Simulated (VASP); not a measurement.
# InSe (R3m) in VASP: single point with PBEsol

Aim: the single point of InSe with PBEsol.

All numbers are computed with VASP 6.6.1; they aren't measurements. Logs are shortened: lines on timing, memory, paths and dates and some standing lists are left out, and cuts for length are marked.

### 1 The cell of the first run

It takes space group R3m (No. 160, trigonal). Conventional cell: a = 4.019 Å, b = 4.019 Å, c = 26.666 Å, α = 90.00°, β = 90.00°, γ = 120.00°. Within 3.5 Å of In (site symmetry 3m) lie 3 Se at 2.65 Å and 1 In at 2.78 Å. Within 3.5 Å of In (site symmetry 3m) lie 3 Se at 2.65 Å and 1 In at 2.78 Å. Within 3.5 Å of Se (site symmetry 3m) lie 3 In at 2.65 Å. Within 3.5 Å of Se (site symmetry 3m) lie 3 In at 2.65 Å.

### 2 Single point, PBEsol (31.09 Å³/atom)

INCAR

```
PREC     = Accurate       # precision mode
ENCUT    = 520            # plane-wave cutoff, eV
EDIFF    = 1E-6           # SCF threshold, eV
ISMEAR   = 0              # smearing method
SIGMA    = 0.02           # smearing width, eV
LREAL    = F              # projectors in reciprocal space
LASPH    = T              # aspherical terms in the spheres
NELM     = 80             # most SCF steps
ALGO     = Normal         # electronic algorithm
ISIF     = 2              # what is computed and relaxed
LWAVE    = F              # write WAVECAR
LCHARG   = F              # write CHGCAR
GGA      = PS             # functional
NBANDS   = 27             # bands
```

KPOINTS

```
regular mesh
0
Gamma
  12 12 12
```

POSCAR

```
InSe
1.0
    2.0097303707      1.1603183705      8.8885246384
   -2.0097303707      1.1603183705      8.8885246384
    0.0000000000     -2.3206367410      8.8885246384
In Se
2 2
Direct
    0.0034758726      0.0034758726      0.0034758726
    0.1078540685      0.1078540685      0.1078540685
    0.6223393637      0.6223393637      0.6223393637
    0.8223306951      0.8223306951      0.8223306951
```

Potentials or basis: VASP PAW PBE potentials, release 64 (In_d, Se).

Launch:

```bash
> cat potpaw_PBE.64/In_d/POTCAR potpaw_PBE.64/Se/POTCAR > POTCAR
> mpirun -np 1 vasp_std > vasp.out
```

OUTCAR:

```text
PREC = Accurate
   ENCUT = 520
   EDIFF = 1E-6
   ISMEAR = 0
   LREAL = F
   LASPH = T
   NELM = 80
   ISIF = 2
   GGA = PS

 ion  position               nearest neighbor table
   1  0.003  0.003  0.003-   3 2.65   3 2.65   3 2.65   2 2.78
   2  0.108  0.108  0.108-   4 2.65   4 2.65   4 2.65   1 2.78
   3  0.622  0.622  0.622-   1 2.65   1 2.65   1 2.65
   4  0.822  0.822  0.822-   2 2.65   2 2.65   2 2.65

  LATTYP: Found a trigonal (rhomboedric) cell.
 ALAT       =     9.1864696773
 COS(alpha) =     0.9042787646

  Lattice vectors:

 A1 = (   2.0097303707,   1.1603183705,   8.8885246384)
 A2 = (  -2.0097303707,   1.1603183705,   8.8885246384)
 A3 = (   0.0000000000,  -2.3206367410,   8.8885246384)

Analysis of symmetry for initial positions (statically):
=====================================================================
 Subroutine PRICEL returns:
 Original cell was already a primitive cell.

 Routine SETGRP: Setting up the symmetry group for a
 trigonal (rhombohedral) supercell.

 Subroutine GETGRP returns: Found  6 space group operations
 (whereof  6 operations were pure point group operations)
 out of a pool of 12 trial point group operations.

The static configuration has the point symmetry C_3v.

Analysis of symmetry for dynamics (positions and initial velocities):
=====================================================================
 Subroutine PRICEL returns:
 Original cell was already a primitive cell.

 Routine SETGRP: Setting up the symmetry group for a
 trigonal (rhombohedral) supercell.

 Subroutine GETGRP returns: Found  6 space group operations
 (whereof  6 operations were pure point group operations)
 out of a pool of 12 trial point group operations.

The dynamic configuration has the point symmetry C_3v.

 Subroutine INISYM returns: Found  6 space group operations
 (whereof  6 operations are pure point group operations),
 and found     1 'primitive' translations

----------------------------------------------------------------------------------------

                                     Primitive cell

  volume of cell :     124.3643

  direct lattice vectors                    reciprocal lattice vectors
     2.009730371  1.160318370  8.888524638     0.248789593  0.143638738  0.037501537
    -2.009730371  1.160318370  8.888524638    -0.248789593  0.143638738  0.037501537
     0.000000000 -2.320636741  8.888524638     0.000000000 -0.287277476  0.037501537

  length of vectors
     9.186469677  9.186469677  9.186469677     0.289714883  0.289714883  0.289714884

  position of ions in fractional coordinates (direct lattice)
     0.003475873  0.003475873  0.003475873
     0.107854068  0.107854068  0.107854068
     0.622339364  0.622339364  0.622339364
     0.822330695  0.822330695  0.822330695

  ion indices of the primitive-cell ions
   primitive index   ion index
                 1           1
                 2           2
                 3           3
                 4           4

----------------------------------------------------------------------------------------

 KPOINTS: regular mesh

Automatic generation of k-mesh.
 Grid dimensions read from file:
 generate k-points for:   12   12   12

 Generating k-lattice:

  Cartesian coordinates                     Fractional coordinates (reciprocal lattice)
     0.020732466  0.011969895  0.003125128     0.083333333  0.000000000  0.000000000
    -0.020732466  0.011969895  0.003125128     0.000000000  0.083333333  0.000000000
     0.000000000 -0.023939790  0.003125128     0.000000000  0.000000000  0.083333333

  Length of vectors
     0.024142907  0.024142907  0.024142907

  Shift w.r.t. Gamma in fractional coordinates (k-lattice)
     0.000000000  0.000000000  0.000000000

 Subroutine IBZKPT returns following result:
 ===========================================

 Found    189 irreducible k-points:

 Following reciprocal coordinates:
            Coordinates               Weight
  0.000000  0.000000  0.000000      1.000000
  0.083333 -0.000000 -0.000000      6.000000
  0.166667 -0.000000  0.000000      6.000000
  0.250000 -0.000000  0.000000      6.000000
  0.333333 -0.000000 -0.000000      6.000000
  0.416667  0.000000  0.000000      6.000000
[... 16 lines left out ...]
  0.500000  0.166667 -0.000000     12.000000
 -0.416667  0.166667 -0.000000     12.000000
 [... further k-points ...]
   k-points           NKPTS =    189   k-points in BZ     NKDIM =    189   number of bands    NBANDS=     27
   number of dos      NEDOS =    301   number of ions     NIONS =      4
   total plane-waves  NPLWV = 343000
   dimension x,y,z NGX =    70 NGY =   70 NGZ =   70
   dimension x,y,z NGXF=   140 NGYF=  140 NGZF=  140
   ions per type =               2   2
   NGX,Y,Z   is equivalent  to a cutoff of  12.67, 12.67, 12.67 a.u.
   NGXF,Y,Z  is equivalent  to a cutoff of  25.34, 25.34, 25.34 a.u.
 SYSTEM =  unknown system
   PREC   = accura    normal or accurate (medium, high low for compatibility)
   ISTART =      0    job   : 0-new  1-cont  2-samecut
   ICHARG =      2    charge: 1-file 2-atom 10-const
   ISPIN  =      1    spin polarized calculation?
   LNONCOLLINEAR =      F non collinear calculations
   LSORBIT =      F    spin-orbit coupling
   LASPH  =      T    aspherical Exc in radial PAW
   ENCUT  =  520.0 eV  38.22 Ry    6.18 a.u.  17.08 17.08 17.08*2*pi/ulx,y,z
   NELM   =     80;   NELMIN=  2; NELMDL= -5     # of ELM steps
   EDIFF  = 0.1E-05   stopping-criterion for ELM
   LREAL  =      F    real-space projection
   EDIFFG = 0.1E-04   stopping-criterion for IOM
   NSW    =      0    number of steps for IOM
   IBRION =     -1    ionic relax: 0-MD 1-quasi-New 2-CG
   NFREE  =      0    steps in history (QN), initial steepest desc. (CG)
   ISIF   =      2    stress and relaxation
   ISYM   =      2    0-nonsym 1-usesym 2-fastsym
   POTIM  = 0.5000    time-step for ionic-motion
   TEBEG  =    0.0;   TEEND  =   0.0 temperature during run
   PSTRESS=    0.0 pullay stress
   NELECT =      38.0000    total number of electrons
   NUPDOWN=      -1.0000    fix difference up-down
   EMIN   =  10.00;   EMAX   =-10.00  energy-range for DOS
   EFERMI =   0.00;   METHOD = LEGACY
   ISMEAR =     0;   SIGMA  =   0.02  broadening in eV -4-tet -1-fermi 0-gaus
   EFERMI_NEDOS =   21; number of points for ismear=-14 and -15
   IALGO  =     38    algorithm
   IMIX   =      4    mixing-type and parameters
     AMIX     =   0.40;   BMIX     =  1.00
     AMIX_MAG =   1.60;   BMIX_MAG =  1.00
  volume/ion in A,a.u.               =      31.09       209.81
  Fermi-wavevector in a.u.,A,eV,Ry     =   1.102649  2.083705 16.542445  1.215835
  Thomas-Fermi vector in A             =   2.239095
   LORBIT       =      0    0 simple, 1 ext, 2 COOP (PROOUT), +10 PAW based schemes
   GGA     = PS    functional components
   LHFCALC =     F    Hartree Fock is set to
   AEXX    =    0.0000 exact exchange contribution
   IVDW    =     0    specifies the selected vdW correction
   LEPSILON=     F    determine dielectric tensor
   LRPA    =     F    only Hartree local field effects (RPA)
 non-spin polarized calculation
 Gauss-broadening in eV      SIGMA  =   0.02
  energy-cutoff  :      520.00
  volume of cell :      124.36
 maximum number of plane-waves:      3376
 NGX is ok and might be reduce to    70

 number of electron      38.0000002 magnetization

 Free energy of the ion-electron system (eV)
  ---------------------------------------------------
  ext. energy  EPLUGINS =         0.00000000
  ---------------------------------------------------
  free energy    TOTEN  =       -15.58696934 eV

  energy without entropy =      -15.58696934  energy(sigma->0) =      -15.58696934

 E-fermi :   3.3182     XC(G=0):  -8.7457

 val. band max:        3.1702144135   @ k =   0.5000   0.5000   0.5000
 cond. band min:       3.8186905423   @ k =   0.5000   0.5000   0.5000
 fundamental gap:      0.6484761288
 Fermi energy:         3.3181931884

 k-point     1 :       0.0000    0.0000    0.0000
  band No.  band energies     occupation
      1     -11.3264      2.00000
      2     -11.1316      2.00000
      3     -11.1316      2.00000
      4     -11.0447      2.00000
      5     -11.0447      2.00000
      6     -11.0349      2.00000
[... 19 lines left out ...]
     26       8.8873      0.00000
     27      10.2200      0.00000

 k-point     2 :       0.0833   -0.0000   -0.0000
  band No.  band energies     occupation
      1     -11.3264      2.00000
      2     -11.1593      2.00000
      3     -11.1305      2.00000
      4     -11.0772      2.00000
      5     -11.0396      2.00000
      6     -11.0370      2.00000
[... 19 lines left out ...]
     26       9.0464      0.00000
     27      10.2108      0.00000

 k-point     3 :       0.1667   -0.0000    0.0000
  band No.  band energies     occupation
      1     -11.3318      2.00000
      2     -11.2174      2.00000
      3     -11.1506      2.00000
      4     -11.1283      2.00000
      5     -11.0424      2.00000
      6     -11.0258      2.00000
[... 19 lines left out ...]
     26       9.4371      0.00000
     27       9.8013      0.00000

 k-point     4 :       0.2500   -0.0000    0.0000
  band No.  band energies     occupation
      1     -11.3608      2.00000
      2     -11.2567      2.00000
      3     -11.2296      2.00000
      4     -11.1273      2.00000
      5     -11.0497      2.00000
      6     -11.0071      2.00000
[... 19 lines left out ...]
     26       9.8195      0.00000
     27      10.0636      0.00000
[... 516 lines left out ...]
      4     -11.1366      2.00000
      5     -11.0491      2.00000
      6     -10.9910      2.00000
[... 19 lines left out ...]
     26      10.0587      0.00000
     27      10.2988      0.00000

 k-point    23 :       0.5000    0.1667   -0.0000
  band No.  band energies     occupation
      1     -11.4454      2.00000
      2     -11.3432      2.00000
      3     -11.2631      2.00000
      4     -11.1404      2.00000
      5     -11.0504      2.00000
      6     -10.9824      2.00000
[... 19 lines left out ...]
     26      10.1193      0.00000
     27      10.8124      0.00000

 k-point    24 :      -0.4167    0.1667   -0.0000
  band No.  band energies     occupation
      1     -11.4557      2.00000
      2     -11.3541      2.00000
      3     -11.2621      2.00000
      4     -11.1418      2.00000
      5     -11.0508      2.00000
      6     -10.9793      2.00000
[... 19 lines left out ...]
     26      10.1658      0.00000
     27      11.0384      0.00000

 [... further k-points ...]

------------------------ aborting loop because EDIFF is reached ----------------------------------------

  FORCE on cell =-STRESS in cart. coord.  units (eV):
  Direction    XX          YY          ZZ          XY          YZ          ZX
  --------------------------------------------------------------------------------------
  -------------------------------------------------------------------------------------
  Total       -0.3008675     -0.3008675     -0.2977304      0.0000000     -0.0000000     -0.0000000
  in kB       -3.8760559     -3.8760559     -3.8356400      0.0000000     -0.0000000     -0.0000000
  external PRESSURE =      -3.8625840 kB  Pullay stress =       0.0000000 kB

 VOLUME and BASIS-vectors are now :
 -----------------------------------------------------------------------------
  energy-cutoff  :      520.00
  volume of cell :      124.36
      direct lattice vectors                 reciprocal lattice vectors
     2.009730371  1.160318370  8.888524638     0.248789593  0.143638738  0.037501537
    -2.009730371  1.160318370  8.888524638    -0.248789593  0.143638738  0.037501537
     0.000000000 -2.320636741  8.888524638     0.000000000 -0.287277476  0.037501537

 POSITION                                       TOTAL-FORCE (eV/Angst)
 -----------------------------------------------------------------------------------
      0.00000      0.00000      0.09269         0.000000      0.000000      0.020149
      0.00000      0.00000      2.87599         0.000000      0.000000     -0.019974
      0.00000      0.00000     16.59504         0.000000      0.000000     -0.019051
      0.00000      0.00000     21.92792         0.000000     -0.000000      0.018875
 -----------------------------------------------------------------------------------
    total drift:                                0.000000      0.000000      0.000223

  FREE ENERGIE OF THE ION-ELECTRON SYSTEM (eV)
  ---------------------------------------------------
  free  energy   TOTEN  =       -15.5869693364 eV

  energy  without entropy=      -15.5869693364  energy(sigma->0) =      -15.58696934
```

Run time: 65 min. Hardware: 1 thread of Intel Xeon 8259CL, shared host; peak memory 1 GiB.

What came out:

| Quantity | Value |
| --- | --- |
| Free energy | -15.5870 eV |
| Pressure | -0.4 GPa |
| Largest force | 0.020 eV/Å |
| Band gap on the k mesh | 0.65 eV |

Forces in eV/Å, atoms in the order of the input:
```
In   0.000  0.000  0.020
In   0.000  0.000 -0.020
Se   0.000  0.000 -0.019
Se   0.000  0.000  0.019
```

Caveat: the PAW data sets were made with another functional, which shifts forces and pressure a little; spin-orbit coupling is left out, which moves the levels of the heavy elements. A k mesh can miss the band edges.
